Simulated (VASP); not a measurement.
# SbPt: single point with PBE

The system is SbPt.

```
Sb Pt
1.0
     4.06602    0.00000    0.00000
    -2.03301    3.52128    0.00000
     0.00000    0.00000    5.22308
Sb Pt
2 2
Direct
  0.33333 0.66667 0.25000
  0.66667 0.33333 0.75000
  0.00000 0.00000 0.00000
  0.00000 0.00000 0.50000
```

This cell differs from its parent crystal: strained.

```json
{
  "Program": "VASP 6.6.1",
  "Task": "single point",
  "Functional": "PBE",
  "Potentials or basis": "VASP PAW PBE potentials, release 64 (Sb, Pt)",
  "Cutoff": "520 eV",
  "k mesh": "12 × 12 × 8",
  "Occupations": "gaussian, width 0.1 eV",
  "Spin": "no spin polarisation",
  "Dipole correction": "no",
  "Further INCAR settings": "ALGO = Fast; EDIFF = 1e-06; NBANDS = 23"
}
```

| Property | Result |
| --- | --- |
| Pressure | 24.5 GPa |
| Band gap on the k mesh | zero (bands 15 and 16 overlap by 4.56 eV) |

Stress tensor (GPa, compression positive):
```
21.75  0.00  0.00
 0.00 21.75  0.00
 0.00  0.00 29.90
```

Levels at points of the mesh, in eV from the Fermi level:
```csv
k point,band 13,band 14,band 15,band 16,band 17,band 18
"(0.00, 0.00, 0.00)",-0.33,-0.33,1.17,2.05,2.52,3.74
"(0.50, 0.00, 0.00)",-3.08,-2.47,-2.28,-0.54,2.38,4.22
"(0.00, 0.00, 0.50)",-1.11,-1.11,2.46,2.46,2.46,2.46
"(0.50, 0.00, 0.50)",-3.54,-3.54,0.18,0.18,1.90,1.90
```

It took 61 s on 1 thread of Intel(R) Xeon(R) 6975P-C (Granite Rapids), with other jobs on the host, peak memory 0.29 GiB.

Caveat: the cell differs from its parent crystal (strained); the cell stands under pressure; spin-orbit coupling is left out, which moves the levels of the heavy elements.
